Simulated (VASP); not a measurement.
# Fe (Im-3m) in VASP: further runs

Fe is run at these levels: LDA; tasks: single point.

Program: VASP 6.6.1. These are calculated values, not measurements. Logs are shortened: lines on timing, memory, paths and dates and some standing lists are left out, and cuts for length are marked.

## (1) The cell of the first run

Symmetry: Im-3m, No. 229, cubic system. Conventional cell: a = 2.840 Å, b = 2.840 Å, c = 2.840 Å, α = 90.00°, β = 90.00°, γ = 90.00°. Fe (site symmetry m-3m) has 14 Fe at 2.46 to 2.84 Å within 3.2 Å.

## (2) Single point, LDA, collinear spin, ferromagnetic start

File INCAR:

```
  PREC = Accurate
  ENCUT = 600
  EDIFF = 1E-6
  ISMEAR = -1
  SIGMA = 0.1
  LREAL = False
  LASPH = True
  NELM = 200
  ALGO = Normal
  ISIF = 2
  LWAVE = False
  LCHARG = True
  ISPIN = 2
  MAGMOM = 4
  LORBIT = 11
  LMAXMIX = 4
  GGA = CA
  LELF = True
  LVHAR = True
  NBANDS = 14
  GGA_COMPAT = False
```

File KPOINTS:

```
Automatic mesh
0
Gamma
  15 15 15
```

File POSCAR:

```
Fe
1.0
   -1.4201633300      1.4201633300      1.4201633300
    1.4201633300     -1.4201633300      1.4201633300
    1.4201633300      1.4201633300     -1.4201633300
Fe
1
Direct
    0.0000000000      0.0000000000      0.0000000000
```

Potentials or basis: VASP PAW LDA potentials, release 64 (Fe).

Started as:

```bash
> cat potpaw_LDA.64/Fe/POTCAR > POTCAR
> mpirun -np 1 vasp_std > vasp.out
```

OUTCAR:

```text
PREC = Accurate
   ENCUT = 600
   EDIFF = 1E-6
   ISMEAR = -1
   LREAL = False
   LASPH = True
   NELM = 200
   ISIF = 2
   ISPIN = 2
   LORBIT = 11
   GGA = CA

 ion  position               nearest neighbor table
   1  0.000  0.000  0.000-

  LATTYP: Found a body centered cubic cell.
 ALAT       =     2.8403266600

  Lattice vectors:

 A1 = (  -1.4201633300,   1.4201633300,   1.4201633300)
 A2 = (   1.4201633300,  -1.4201633300,   1.4201633300)
 A3 = (   1.4201633300,   1.4201633300,  -1.4201633300)

Analysis of symmetry for initial positions (statically):
=====================================================================
 Subroutine PRICEL returns:
 Original cell was already a primitive cell.

 Routine SETGRP: Setting up the symmetry group for a
 body centered cubic supercell.

 Subroutine GETGRP returns: Found 48 space group operations
 (whereof 48 operations were pure point group operations)
 out of a pool of 48 trial point group operations.

The static configuration has the point symmetry O_h .

Analysis of symmetry for dynamics (positions and initial velocities):
=====================================================================
 Subroutine PRICEL returns:
 Original cell was already a primitive cell.

 Routine SETGRP: Setting up the symmetry group for a
 body centered cubic supercell.

 Subroutine GETGRP returns: Found 48 space group operations
 (whereof 48 operations were pure point group operations)
 out of a pool of 48 trial point group operations.

The dynamic configuration has the point symmetry O_h .

Analysis of structural, dynamic, and magnetic symmetry:
=====================================================================
 Subroutine PRICEL returns:
 Original cell was already a primitive cell.

 Routine SETGRP: Setting up the symmetry group for a
 body centered cubic supercell.

 Subroutine GETGRP returns: Found 48 space group operations
 (whereof 48 operations were pure point group operations)
 out of a pool of 48 trial point group operations.

The overall configuration has the point symmetry O_h .

 Subroutine INISYM returns: Found 48 space group operations
 (whereof 48 operations are pure point group operations),
 and found     1 'primitive' translations

----------------------------------------------------------------------------------------

                                     Primitive cell

  volume of cell :      11.4571

  direct lattice vectors                    reciprocal lattice vectors
    -1.420163330  1.420163330  1.420163330     0.000000000  0.352072180  0.352072180
     1.420163330 -1.420163330  1.420163330     0.352072180  0.000000000  0.352072180
     1.420163330  1.420163330 -1.420163330     0.352072180  0.352072180  0.000000000

[... 116 lines left out ...]
   NGX =  9   NGY =  9   NGZ =  9

 number of electron       8.0000004 magnetization       2.1255107

 Free energy of the ion-electron system (eV)
  ---------------------------------------------------
  ext. energy  EPLUGINS =         0.00000000
  ---------------------------------------------------
  free energy    TOTEN  =        -9.16708210 eV

  energy without entropy =       -9.13297168  energy(sigma->0) =       -9.15002689

 E-fermi :   5.6246     XC(G=0): -13.3693

 val. band max:        5.6161110300   @ k =  -0.4667   0.4667   0.2667
 cond. band min:       5.6307773990   @ k =  -0.4000   0.4667   0.0667
 fundamental gap:      0.0146663690
 Fermi energy:         5.6246219693

 spin component 1

 k-point     1 :       0.0000    0.0000    0.0000
  band No.  band energies     occupation
      1      -2.8795      1.00000
      2       3.3344      1.00000
      3       3.3344      1.00000
      4       3.3344      1.00000
      5       4.6711      0.99993
      6       4.6711      0.99993
      7      30.3812      0.00000
      8      30.3812      0.00000
      9      30.3812      0.00000
     10      35.4637      0.00000
     11      35.4637      0.00000
     12      37.5791      0.00000
     13      37.5791      0.00000
     14      37.5791      0.00000
[... 379 lines left out ...]
      3       3.3586      1.00000
      4       4.6861      0.99992
      5       5.1659      0.98992
      6       9.4096      0.00000
      7      13.0485      0.00000
      8      18.1662      0.00000
      9      24.5748      0.00000
     10      31.5609      0.00000
     11      36.1694      0.00000
     12      39.2224      0.00000
     13      43.1729      0.00000
     14      49.2047      0.00000

 [... further k-points ...]

 spin component 2

 k-point     1 :       0.0000    0.0000    0.0000
  band No.  band energies     occupation
      1      -2.5102      1.00000
      2       5.0800      0.99570
      3       5.0800      0.99570
      4       5.0800      0.99570
      5       6.9016      0.00000
      6       6.9016      0.00000
      7      30.5310      0.00000
      8      30.5310      0.00000
      9      30.5310      0.00000
     10      35.9221      0.00000
     11      35.9221      0.00000
     12      38.3932      0.00000
     13      38.3932      0.00000
     14      38.3932      0.00000
[... 379 lines left out ...]
      3       4.6726      0.99993
      4       6.7901      0.00001
      5       7.2738      0.00000
      6      10.6240      0.00000
      7      14.2371      0.00000
      8      18.9170      0.00000
      9      25.1544      0.00000
     10      32.0809      0.00000
     11      36.5510      0.00000
     12      39.8531      0.00000
     13      43.9736      0.00000
     14      49.4820      0.00000

 [... further k-points ...]
[... 5 lines left out ...]
  --------------------------------------------------------------------------------------
  -------------------------------------------------------------------------------------
  Total       -1.4256433     -1.4256433     -1.4256433      0.0000000     -0.0000000      0.0000000
  in kB     -199.3639297   -199.3639297   -199.3639297      0.0000000     -0.0000000      0.0000000
  external PRESSURE =    -199.3639297 kB  Pullay stress =       0.0000000 kB

 VOLUME and BASIS-vectors are now :
 -----------------------------------------------------------------------------
  energy-cutoff  :      600.00
  volume of cell :       11.46
      direct lattice vectors                 reciprocal lattice vectors
    -1.420163330  1.420163330  1.420163330     0.000000000  0.352072180  0.352072180
     1.420163330 -1.420163330  1.420163330     0.352072180  0.000000000  0.352072180
     1.420163330  1.420163330 -1.420163330     0.352072180  0.352072180  0.000000000

 POSITION                                       TOTAL-FORCE (eV/Angst)
 -----------------------------------------------------------------------------------
      0.00000      0.00000      0.00000         0.000000      0.000000      0.000000
 -----------------------------------------------------------------------------------
    total drift:                                0.000000     -0.000000      0.000000

  FREE ENERGIE OF THE ION-ELECTRON SYSTEM (eV)
  ---------------------------------------------------
  free  energy   TOTEN  =        -9.1670820953 eV

  energy  without entropy=       -9.1329716798  energy(sigma->0) =       -9.15002689

 total charge

# of ion       s       p       d       tot
------------------------------------------
    1        0.484   0.526   6.252   7.263

 magnetization (x)

# of ion       s       p       d       tot
------------------------------------------
    1       -0.011  -0.035   2.149   2.104
```

Wall time 34 s (1 thread of Intel Xeon 8481C, shared host); peak memory 0.15 GiB.

What came out:

```yaml
Free_energy: -9.1671 eV
Pressure: -19.9 GPa
Net_moment: 2.13 μB per cell
Site_moments: Fe +2.10 μB
Valence_electrons_inside_the_program's_atomic_spheres: Fe 7.26
```

Caveat: the cell stands under tension.

## (3) Single point, LDA, collinear spin, ferromagnetic start

File INCAR:

```
SYSTEM = Fe
ALGO = Normal ; EDIFF = 1E-6
ENCUT = 600 ; GGA_COMPAT = .FALSE.
ISIF = 2 ; ISMEAR = -1
ISPIN = 2 ; LASPH = .TRUE.
LCHARG = .TRUE. ; LELF = .TRUE.
LMAXMIX = 4 ; LORBIT = 11
LREAL = .FALSE. ; LVHAR = .TRUE.
LWAVE = .FALSE. ; MAGMOM = 4
NBANDS = 14 ; NELM = 200
PREC = Accurate ; SIGMA = 0.1
```

File KPOINTS:

```
k-points
0
G
  8 8 8
  0 0 0
```

POSCAR is that of step 2.

Potentials or basis: VASP PAW LDA potentials, release 64 (Fe).

Started as:

```bash
> cat potpaw_LDA.64/Fe/POTCAR > POTCAR
> mpirun -np 1 vasp_std > vasp.out
```

Wall time 6.9 s (1 thread of Intel Xeon 8481C, shared host); peak memory 0.13 GiB.

It converged, with:

```yaml
Free_energy: -9.1572 eV
Pressure: -20.8 GPa
Net_moment: 2.05 μB per cell
Site_moments: Fe +2.03 μB
Valence_electrons_inside_the_program's_atomic_spheres: Fe 7.26
```

Levels at points of the mesh, in eV from the Fermi level:
Spin up:
| k point | band 2 | band 3 | band 4 | band 5 | band 6 | band 7 | band 8 | band 9 |
| --- | --- | --- | --- | --- | --- | --- | --- | --- |
| (0.00, 0.00, 0.00) | -2.24 | -2.24 | -2.24 | -0.92 | -0.92 | 24.80 | 24.80 | 24.80 |
| (0.50, 0.00, 0.00) | -3.33 | -0.89 | -0.73 | 0.43 | 0.46 | 7.29 | 18.18 | 19.92 |
| (0.50, 0.50, 0.50) | -4.72 | 0.19 | 0.19 | 0.19 | 9.74 | 9.74 | 9.74 | 15.58 |
Spin down:
| k point | band 1 | band 2 | band 3 | band 4 | band 5 | band 6 |
| --- | --- | --- | --- | --- | --- | --- |
| (0.00, 0.00, 0.00) | -8.12 | -0.56 | -0.56 | -0.56 | 1.27 | 1.27 |
| (0.50, 0.00, 0.00) | -3.70 | -1.80 | 0.76 | 1.18 | 1.51 | 2.40 |
| (0.50, 0.50, 0.50) | -3.21 | -3.21 | 2.10 | 2.10 | 2.10 | 10.16 |

Caveat: the k points lie up to 0.39 Å⁻¹ apart.

## (4) Single point, LDA, collinear spin, ferromagnetic start

File INCAR:

```
SYSTEM = Fe
PREC = Accurate ; ENCUT = 600
EDIFF = 1E-6 ; ISMEAR = -1
SIGMA = 0.1 ; LREAL = .False.
LASPH = .True. ; NELM = 200
ALGO = Normal ; ISIF = 2
LWAVE = .False. ; LCHARG = .False.
ISPIN = 2 ; MAGMOM = 4
LORBIT = 11 ; LMAXMIX = 4
GGA = CA ; NBANDS = 14
GGA_COMPAT = .False.
```

File KPOINTS:

```
Automatic mesh
0
Gamma
  15 15 15
  0 0 0
```

POSCAR is that of step 3.

Started as:

```bash
> cat potpaw_LDA.64/Fe/POTCAR > POTCAR
> mpirun -np 1 vasp_std > vasp.out
```

Run time: 28 s. Hardware: 1 thread of Intel Xeon 8481C, shared host; peak memory 0.15 GiB.

Results (log left out):

```yaml
Free_energy: -9.1671 eV
Pressure: -19.9 GPa
Net_moment: 2.13 μB per cell
Site_moments: Fe +2.10 μB
Valence_electrons_inside_the_program's_atomic_spheres: Fe 7.26
```

Levels at points of the mesh, in eV from the Fermi level:
Spin up:
```
           k point  band 1  band 2  band 3  band 4  band 5  band 6  band 7  band 8  band 9  band 10
(0.00, 0.00, 0.00)   -8.50   -2.29   -2.29   -2.29   -0.95   -0.95   24.76   24.76   24.76    29.84
```
Spin down:
```
           k point  band 1  band 2  band 3  band 4  band 5  band 6  band 7
(0.00, 0.00, 0.00)   -8.13   -0.54   -0.54   -0.54    1.28    1.28   24.91
```

Caveat: the cell stands under tension.

(Part 1 of 2 ends here.)
